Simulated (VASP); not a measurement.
# TiAl14N16 (a cell with a defect) in VASP: settings compared

The runs below take TiAl14N16 (a cell with a defect) through single point, with PBE, PBE0.

Everything below comes from runs of VASP 6.6.1. Logs are shortened: lines on timing, memory, paths and dates and some standing lists are left out, and cuts for length are marked.

### 1 The cell of the first run

The cell holds a defect, 31 atoms: a = 6.260 Å, b = 6.260 Å, c = 10.035 Å, α = 90.00°, β = 90.00°, γ = 120.00°.

### 2 Single point, PBE

INCAR

```
  ALGO = Normal
  EDIFF = 1E-6
  ENCUT = 520
  GGA = PE
  GGA_COMPAT = F
  ISIF = 2
  ISMEAR = -1
  LASPH = T
  LCHARG = F
  LREAL = Auto
  LWAVE = F
  NBANDS = 88
  NELECT = 136.0
  NELM = 120
  PREC = Accurate
  SIGMA = 0.01
```

KPOINTS

```
k-points
0
Gamma
  1 1 1
```

POSCAR

```
TiAl14N16
1.0
    6.2595139100      0.0000000600      0.0000000000
   -3.1297570100      5.4208980300      0.0000000000
    0.0000000000      0.0000000000     10.0348065900
Ti N Al
1 16 14
Direct
    0.1676455332      0.3311373835      0.4773793054
    0.3349093904      0.1638711843      0.4737321998
    0.1536215471      0.3451584923      0.2044873493
    0.3308033079      0.1679717964      0.9370471584
    0.1621917780      0.3365800242      0.6883611496
    0.3425219200      0.6803000092      0.4426641371
    0.1533944152      0.8144001172      0.1844666345
    0.3340056703      0.6648350439      0.9419990226
    0.1633468921      0.8283902345      0.6938099840
    0.8184831666      0.1562593405      0.4426618451
    0.6843750355      0.3453811432      0.1844690262
    0.8339407473      0.1647708452      0.9420004178
    0.6703872614      0.3354274420      0.6938110802
    0.8337687089      0.6650084414      0.4424723048
    0.6642993523      0.8344798104      0.1923223913
    0.8301973381      0.6685761160      0.9393054979
    0.6660767578      0.8327035364      0.6915613109
    0.3308059183      0.1679690293      0.7436814983
    0.1676702289      0.3311065768      1.0147075490
    0.3260382686      0.6730126559      0.2400417964
    0.1622424506      0.8303177749      0.4992193875
    0.3304741871      0.6642939897      0.7514686937
    0.1658056252      0.8358858560      1.0043394369
    0.8257665126      0.1727405580      0.2400414974
    0.6684614587      0.3365350076      0.4992194872
    0.8344809130      0.1683008876      0.7514713844
    0.6628892538      0.3329701002      1.0043407324
    0.8358898821      0.6628883130      0.2396325209
    0.6691629781      0.8296180697      0.4997467520
    0.8327825382      0.6659935181      0.7519161363
    0.6657178299      0.8330595660      0.9998433861
```

Potentials or basis: VASP PAW PBE potentials, release 64 (Ti_sv, N, Al).

Run with:

```sh
$ cat potpaw_PBE.64/Ti_sv/POTCAR potpaw_PBE.64/N/POTCAR potpaw_PBE.64/Al/POTCAR > POTCAR
$ mpirun -np 1 vasp_gam > vasp.out
```

OUTCAR:

```text
EDIFF = 1E-6
   ENCUT = 520
   GGA = PE
   ISIF = 2
   ISMEAR = -1
   LASPH = T
   LREAL = Auto
   NELECT = 136.0
   NELM = 120
   PREC = Accurate

 ion  position               nearest neighbor table
   1  0.168  0.331  0.477-   2 1.81   6 1.92  10 1.92   5 2.12  20 3.02  24 3.02  25 3.13  21 3.13
                            29 3.14  29 3.14
   2  0.335  0.164  0.474-   1 1.81  25 1.83  21 1.83
   3  0.154  0.345  0.204-  20 1.81  24 1.81  19 1.91
   4  0.331  0.168  0.937-  23 1.92  27 1.92  19 1.93  18 1.94
   5  0.162  0.337  0.688-  26 1.89  22 1.89  18 1.91   1 2.12
   6  0.343  0.680  0.443-  29 1.86  21 1.88   1 1.92  20 2.04
   7  0.153  0.814  0.184-  20 1.79  28 1.81  23 1.81
   8  0.334  0.665  0.942-  31 1.89  22 1.91  23 1.94  19 1.95
   9  0.163  0.828  0.694-  30 1.88  22 1.89  18 1.91  21 1.95
  10  0.818  0.156  0.443-  29 1.86  25 1.88   1 1.92  24 2.04
  11  0.684  0.345  0.184-  24 1.79  28 1.81  27 1.81
  12  0.834  0.165  0.942-  31 1.89  26 1.91  27 1.94  19 1.95
  13  0.670  0.335  0.694-  30 1.88  26 1.89  18 1.91  25 1.95
  14  0.834  0.665  0.442-  25 1.87  21 1.87  29 1.87  28 2.04
  15  0.664  0.834  0.192-  24 1.90  20 1.90  28 1.92  31 1.93
  16  0.830  0.669  0.939-  30 1.88  31 1.88  27 1.93  23 1.93
  17  0.666  0.833  0.692-  30 1.91  26 1.92  22 1.92  29 1.93
  18  0.331  0.168  0.744-   9 1.91  13 1.91   5 1.91   4 1.94  21 3.06  25 3.06  22 3.11  26 3.11
[... 13 lines left out ...]
  25  0.668  0.337  0.499-   2 1.83  14 1.87  10 1.88  13 1.95  18 3.06  29 3.08  21 3.09  30 3.10
                            26 3.11   1 3.13  24 3.13  28 3.15  21 3.17  29 3.18
  26  0.834  0.168  0.751-   5 1.89  13 1.89  12 1.91  17 1.92  31 3.08  22 3.10  18 3.11  25 3.11
                            30 3.12  29 3.12  27 3.12  30 3.14  18 3.15  22 3.15  19 3.20
  27  0.663  0.333  0.004-  11 1.81   4 1.92  16 1.93  12 1.94  24 2.94  28 2.96  19 3.10  30 3.11
                            23 3.11  31 3.12  26 3.12  31 3.14  23 3.15  19 3.17  18 3.18
  28  0.836  0.663  0.240-   7 1.81  11 1.81  15 1.92  14 2.04  27 2.96  23 2.96  31 3.03  24 3.04
                            20 3.04  21 3.15  25 3.15  29 3.18  20 3.22  24 3.22
  29  0.669  0.830  0.500-   6 1.86  10 1.86  14 1.87  17 1.93  21 3.08  25 3.08  30 3.09  22 3.12
                            26 3.12   1 3.14   1 3.14  28 3.18  25 3.18  21 3.18  24 3.20  20 3.20
  30  0.833  0.666  0.752-  16 1.88   9 1.88  13 1.88  17 1.91  31 3.08  29 3.09  25 3.10  21 3.10
                            23 3.11  27 3.11  22 3.12  26 3.12  18 3.13  18 3.13  26 3.14  22 3.14
  31  0.666  0.833  1.000-  16 1.88  12 1.89   8 1.89  15 1.93  28 3.03  20 3.03  24 3.03  30 3.08
                            26 3.08  22 3.08  23 3.12  27 3.12  19 3.13  19 3.13  27 3.14  23 3.14

  LATTYP: Found a hexagonal cell.
 ALAT       =     6.2595139100
 C/A-ratio  =     1.6031287308

  Lattice vectors:

 A1 = (   6.2595139100,   0.0000000600,   0.0000000000)
 A2 = (  -3.1297570100,   5.4208980300,   0.0000000000)
 A3 = (   0.0000000000,   0.0000000000,  10.0348065900)

Analysis of symmetry for initial positions (statically):
=====================================================================
 Subroutine PRICEL returns:
 Original cell was already a primitive cell.

 Routine SETGRP: Setting up the symmetry group for a
 hexagonal supercell.

 Subroutine GETGRP returns: Found  1 space group operations
 (whereof  1 operations were pure point group operations)
 out of a pool of 24 trial point group operations.

The static configuration has the point symmetry C_1 .

Analysis of symmetry for dynamics (positions and initial velocities):
=====================================================================
 Subroutine PRICEL returns:
 Original cell was already a primitive cell.

 Routine SETGRP: Setting up the symmetry group for a
 hexagonal supercell.

 Subroutine GETGRP returns: Found  1 space group operations
 (whereof  1 operations were pure point group operations)
 out of a pool of 24 trial point group operations.

The dynamic configuration has the point symmetry C_1 .

 Subroutine INISYM returns: Found  1 space group operations
 (whereof  1 operations are pure point group operations),
 and found     1 'primitive' translations

----------------------------------------------------------------------------------------

                                     Primitive cell

  volume of cell :     340.5029

[... 44 lines left out ...]
                 2           2
                 3           3
                 4           4
                 5           5
                 6           6
[... 23 lines left out ...]
                30          30
                31          31

----------------------------------------------------------------------------------------

 KPOINTS: k-points

Automatic generation of k-mesh.
 Grid dimensions read from file:
 generate k-points for:    1    1    1

 Generating k-lattice:

  Cartesian coordinates                     Fractional coordinates (reciprocal lattice)
     0.159756813  0.092235641  0.000000000     1.000000000  0.000000000  0.000000000
    -0.000000002  0.184471279  0.000000000     0.000000000  1.000000000  0.000000000
     0.000000000  0.000000000  0.099653141     0.000000000  0.000000000  1.000000000

  Length of vectors
     0.184471279  0.184471279  0.099653141

  Shift w.r.t. Gamma in fractional coordinates (k-lattice)
     0.000000000  0.000000000  0.000000000

 Subroutine IBZKPT returns following result:
 ===========================================

 Found      1 irreducible k-points:

 Following reciprocal coordinates:
            Coordinates               Weight
  0.000000  0.000000  0.000000      1.000000
   k-points           NKPTS =      1   k-points in BZ     NKDIM =      1   number of bands    NBANDS=     88
   number of dos      NEDOS =    301   number of ions     NIONS =     31
   total plane-waves  NPLWV = 184320
   dimension x,y,z NGX =    48 NGY =   48 NGZ =   80
   dimension x,y,z NGXF=    96 NGYF=   96 NGZF=  160
   ions per type =               1  16  14
   NGX,Y,Z   is equivalent  to a cutoff of  12.75, 12.75, 13.25 a.u.
   NGXF,Y,Z  is equivalent  to a cutoff of  25.50, 25.50, 26.51 a.u.
 SYSTEM =  unknown system
   PREC   = accura    normal or accurate (medium, high low for compatibility)
   ISTART =      0    job   : 0-new  1-cont  2-samecut
   ICHARG =      2    charge: 1-file 2-atom 10-const
   ISPIN  =      1    spin polarized calculation?
   LNONCOLLINEAR =      F non collinear calculations
   LSORBIT =      F    spin-orbit coupling
   LASPH  =      T    aspherical Exc in radial PAW
   ENCUT  =  520.0 eV  38.22 Ry    6.18 a.u.  11.64 11.64 18.66*2*pi/ulx,y,z
   NELM   =    120;   NELMIN=  2; NELMDL= -5     # of ELM steps
   EDIFF  = 0.1E-05   stopping-criterion for ELM
   LREAL  =      T    real-space projection
   EDIFFG = 0.1E-04   stopping-criterion for IOM
   NSW    =      0    number of steps for IOM
   IBRION =     -1    ionic relax: 0-MD 1-quasi-New 2-CG
   NFREE  =      0    steps in history (QN), initial steepest desc. (CG)
   ISIF   =      2    stress and relaxation
   ISYM   =      2    0-nonsym 1-usesym 2-fastsym
   POTIM  = 0.5000    time-step for ionic-motion
   TEBEG  =    0.0;   TEEND  =   0.0 temperature during run
   PSTRESS=    0.0 pullay stress
   NELECT =     136.0000    total number of electrons
   NUPDOWN=      -1.0000    fix difference up-down
   EMIN   =  10.00;   EMAX   =-10.00  energy-range for DOS
   EFERMI =   0.00;   METHOD = LEGACY
   ISMEAR =    -1;   SIGMA  =   0.01  broadening in eV -4-tet -1-fermi 0-gaus
   EFERMI_NEDOS =   21; number of points for ismear=-14 and -15
   IALGO  =     38    algorithm
   IMIX   =      4    mixing-type and parameters
     AMIX     =   0.40;   BMIX     =  1.00
     AMIX_MAG =   1.60;   BMIX_MAG =  1.00
  volume/ion in A,a.u.               =      10.98        74.12
  Fermi-wavevector in a.u.,A,eV,Ry     =   1.205630  2.278311 19.776675  1.453545
  Thomas-Fermi vector in A             =   2.341321
   LORBIT       =      0    0 simple, 1 ext, 2 COOP (PROOUT), +10 PAW based schemes
   GGA     = PE    functional components
   LHFCALC =     F    Hartree Fock is set to
   AEXX    =    0.0000 exact exchange contribution
   IVDW    =     0    specifies the selected vdW correction
   LEPSILON=     F    determine dielectric tensor
   LRPA    =     F    only Hartree local field effects (RPA)
 non-spin polarized calculation
  energy-cutoff  :      520.00
  volume of cell :      340.50
 maximum number of plane-waves:      4582
 NGX is ok and might be reduce to    48
   NGX = 23   NGY = 23   NGZ = 37

 number of electron     136.0000004 magnetization

 Free energy of the ion-electron system (eV)
  ---------------------------------------------------
  ext. energy  EPLUGINS =         0.00000000
  ---------------------------------------------------
  free energy    TOTEN  =      -209.42168313 eV

  energy without entropy =     -209.42168313  energy(sigma->0) =     -209.42168313

 E-fermi :   8.1574     XC(G=0): -10.7290

 val. band max:        7.7783312991   @ k =   0.0000   0.0000   0.0000
 cond. band min:       8.7775806217   @ k =   0.0000   0.0000   0.0000
 fundamental gap:      0.9992493226
 Fermi energy:         8.1574374270

 k-point     1 :       0.0000    0.0000    0.0000
  band No.  band energies     occupation
      1     -50.1527      2.00000
      2     -26.5255      2.00000
      3     -26.5134      2.00000
      4     -26.4555      2.00000
      5      -9.6239      2.00000
      6      -8.7516      2.00000
[... 72 lines left out ...]
     79      11.0868      0.00000
     80      11.4344      0.00000
 [bands above 80 left out]

------------------------ aborting loop because EDIFF is reached ----------------------------------------

  FORCE on cell =-STRESS in cart. coord.  units (eV):
  Direction    XX          YY          ZZ          XY          YZ          ZX
  --------------------------------------------------------------------------------------
  -------------------------------------------------------------------------------------
  Total       37.9540503     39.5929718      0.3921403      1.4114794      0.0236377     -0.0306172
  in kB      178.5861833    186.2978432      1.8451480      6.6414710      0.1112232     -0.1440641
  external PRESSURE =     122.2430582 kB  Pullay stress =       0.0000000 kB

 VOLUME and BASIS-vectors are now :
 -----------------------------------------------------------------------------
  energy-cutoff  :      520.00
  volume of cell :      340.50
      direct lattice vectors                 reciprocal lattice vectors
     6.259513910  0.000000060  0.000000000     0.159756813  0.092235641  0.000000000
    -3.129757010  5.420898030  0.000000000    -0.000000002  0.184471279  0.000000000
     0.000000000  0.000000000 10.034806590     0.000000000  0.000000000  0.099653141

 POSITION                                       TOTAL-FORCE (eV/Angst)
 -----------------------------------------------------------------------------------
      0.01300      1.79506      4.79041        -0.048337      0.028843      0.015204
      1.58349      0.88833      4.75381         0.061457     -0.036007     -0.003810
     -0.11867      1.87107      2.05199        -0.001046      0.000194      0.000273
      1.54496      0.91056      9.40309         0.006147     -0.003865      0.004390
     -0.03817      1.82457      6.90757         0.005660     -0.002993      0.010880
      0.01485      3.68784      4.44205         0.000440      0.033938     -0.012113
[... 23 lines left out ...]
      3.12842      3.61028      7.54533         0.000630      0.000449     -0.000932
      1.55980      4.51593     10.03323        -0.000686     -0.002473     -0.000996
 -----------------------------------------------------------------------------------
    total drift:                               -0.010829      0.014297      0.021752

  FREE ENERGIE OF THE ION-ELECTRON SYSTEM (eV)
  ---------------------------------------------------
  free  energy   TOTEN  =      -209.4216831321 eV

  energy  without entropy=     -209.4216831321  energy(sigma->0) =     -209.42168313
```

It took 79 s on 1 thread of Intel Xeon 8481C, shared host; peak memory 0.41 GiB.

Results:

```yaml
Free_energy: -209.4217 eV
Largest_force: 0.071 eV/Å
```

Forces on the atoms (eV/Å):
```
Ti  -0.048  0.029  0.015
N    0.061 -0.036 -0.004
N   -0.001  0.000  0.000
N    0.006 -0.004  0.004
N    0.006 -0.003  0.011
N    0.000  0.034 -0.012
N   -0.001 -0.002  0.002
N   -0.002  0.002  0.002
N   -0.001  0.000  0.003
N   -0.030 -0.018 -0.012
N    0.001  0.002  0.002
N   -0.003  0.000  0.002
N    0.000  0.001  0.003
N    0.002 -0.001 -0.004
N    0.001 -0.001  0.010
N    0.002 -0.001  0.003
N    0.001 -0.001  0.001
Al  -0.002  0.000 -0.006
Al   0.000  0.000 -0.003
Al   0.010  0.001  0.008
Al   0.000 -0.003 -0.004
Al  -0.001  0.001 -0.005
Al  -0.003  0.004 -0.011
Al   0.004 -0.009  0.007
Al   0.005 -0.001 -0.003
Al   0.001  0.001 -0.007
Al  -0.005 -0.001 -0.010
Al  -0.004  0.005  0.010
Al   0.002  0.000 -0.001
Al   0.001  0.000 -0.001
Al  -0.001 -0.002 -0.001
```

Caveat: the k points lie up to 1.16 Å⁻¹ apart, too coarse for converged energies, forces and pressures; the cell carries a net charge on a neutralising background, which shifts energy and pressure; the cell is charged against a uniform background, so pressure and absolute levels hang on convention.

### 3 Single point, PBE0

POSCAR

```
TiAl14N16
1.0
    6.2595139100      0.0000000600      0.0000000000
   -3.1297570100      5.4208980300      0.0000000000
    0.0000000000      0.0000000000     10.0348065900
Ti N Al
1 16 14
Direct
    0.1676455700      0.3311373400      0.4773792600
    0.3349093200      0.1638711100      0.4737322000
    0.1536216300      0.3451585500      0.2044873900
    0.3308032700      0.1679717300      0.9370471900
    0.1621918200      0.3365800400      0.6883611800
    0.3425219000      0.6803000900      0.4426641000
    0.1533943400      0.8144000800      0.1844666600
    0.3340056800      0.6648351100      0.9419989800
    0.1633468900      0.8283902800      0.6938099700
    0.8184832500      0.1562594200      0.4426618700
    0.6843750900      0.3453811000      0.1844689900
    0.8339408400      0.1647708900      0.9420003700
    0.6703873700      0.3354275300      0.6938110900
    0.8337686600      0.6650084900      0.4424723500
    0.6642994400      0.8344798500      0.1923224300
    0.8301974500      0.6685761900      0.9393054500
    0.6660767100      0.8327035200      0.6915612800
    0.3308059400      0.1679690400      0.7436814800
    0.1676702400      0.3311065000      1.0147075700
    0.3260383300      0.6730127300      0.2400418200
    0.1622424500      0.8303177800      0.4992193600
    0.3304741900      0.6642939900      0.7514687300
    0.1658056100      0.8358859400      1.0043394300
    0.8257665100      0.1727406300      0.2400415200
    0.6684615100      0.3365350400      0.4992194900
    0.8344809700      0.1683009700      0.7514714100
    0.6628892500      0.3329701500      1.0043406900
    0.8358898700      0.6628882300      0.2396324800
    0.6691629200      0.8296180800      0.4997467300
    0.8327825600      0.6659936000      0.7519161100
    0.6657177900      0.8330595300      0.9998433900
```

INCAR.step1

```
PREC = Accurate
ENCUT = 520
EDIFF = 1E-5
ISMEAR = -1
SIGMA = 0.01
LREAL = Auto
LASPH = True
NELM = 120
ALGO = Normal
ISIF = 2
LWAVE = True
GGA = PE
NELECT = 136.0
NBANDS = 88
GGA_COMPAT = False
```

INCAR.step2

```
PREC = Accurate
ENCUT = 520
EDIFF = 1E-6
ISMEAR = -1
SIGMA = 0.01
LREAL = Auto
LASPH = True
NELM = 120
ALGO = Normal
ISIF = 2
LWAVE = False
LCHARG = True
GGA = PE
LHFCALC = True
AEXX = 0.25
PRECFOCK = Fast
LELF = True
LVHAR = True
ISTART = 1
NELECT = 136.0
NBANDS = 88
GGA_COMPAT = False
```

KPOINTS

```
regular mesh
0
Gamma
  1 1 1
```

Potentials or basis: VASP PAW PBE potentials, release 64 (Ti_sv, N, Al).

Run with:

```sh
$ cat potpaw_PBE.64/Ti_sv/POTCAR potpaw_PBE.64/N/POTCAR potpaw_PBE.64/Al/POTCAR > POTCAR
$ cp INCAR.step1 INCAR
$ mpirun -np 1 vasp_gam > vasp.out
$ cp INCAR.step2 INCAR
$ mpirun -np 1 vasp_gam > vasp.out
```

Run time: 3.2 min. Hardware: 1 thread of Intel Xeon (Emerald Rapids), shared host; peak memory 0.49 GiB.

The run converged. Its results:

```
Free energy   : -268.2502 eV
Largest force : 0.368 eV/Å
```

Forces in eV/Å, atoms in the order of the input:
```
Ti   0.188 -0.108 -0.056
N   -0.310  0.178  0.089
N   -0.152  0.087 -0.049
N   -0.007  0.004 -0.031
N   -0.009  0.006 -0.035
N   -0.001 -0.204  0.106
N    0.010 -0.194 -0.101
N    0.023  0.015 -0.058
N   -0.013 -0.024 -0.009
N    0.176  0.102  0.105
N    0.172  0.088 -0.101
N   -0.001 -0.028 -0.058
N    0.015  0.024 -0.009
N    0.001 -0.001  0.116
N   -0.007  0.004 -0.053
N   -0.020  0.012 -0.080
N    0.016 -0.009 -0.010
Al   0.012 -0.008  0.041
Al   0.000  0.001  0.065
Al  -0.073 -0.015 -0.121
Al   0.004  0.046  0.016
Al  -0.018  0.004  0.043
Al  -0.004 -0.011  0.142
Al  -0.024  0.071 -0.121
Al  -0.036 -0.028  0.017
Al  -0.011  0.014  0.041
Al   0.008  0.008  0.143
Al   0.074 -0.041 -0.115
Al  -0.028  0.017 -0.023
Al   0.017 -0.009  0.056
Al  -0.002 -0.001  0.050
```

Levels at points of the mesh, in eV from the Fermi level:
| k point | band 66 | band 67 | band 68 | band 69 | band 70 | band 71 |
| --- | --- | --- | --- | --- | --- | --- |
| (0.00, 0.00, 0.00) | -2.14 | -0.64 | -0.43 | 2.91 | 3.11 | 3.53 |

Caveat: the k points lie up to 1.16 Å⁻¹ apart, too coarse for converged energies, forces and pressures; the cell carries a net charge on a neutralising background, which shifts energy and pressure; the cell is charged against a uniform background, so pressure and absolute levels hang on convention; the PAW data sets were made with another functional, which shifts forces and pressure a little.

[end of part 1 of 2]
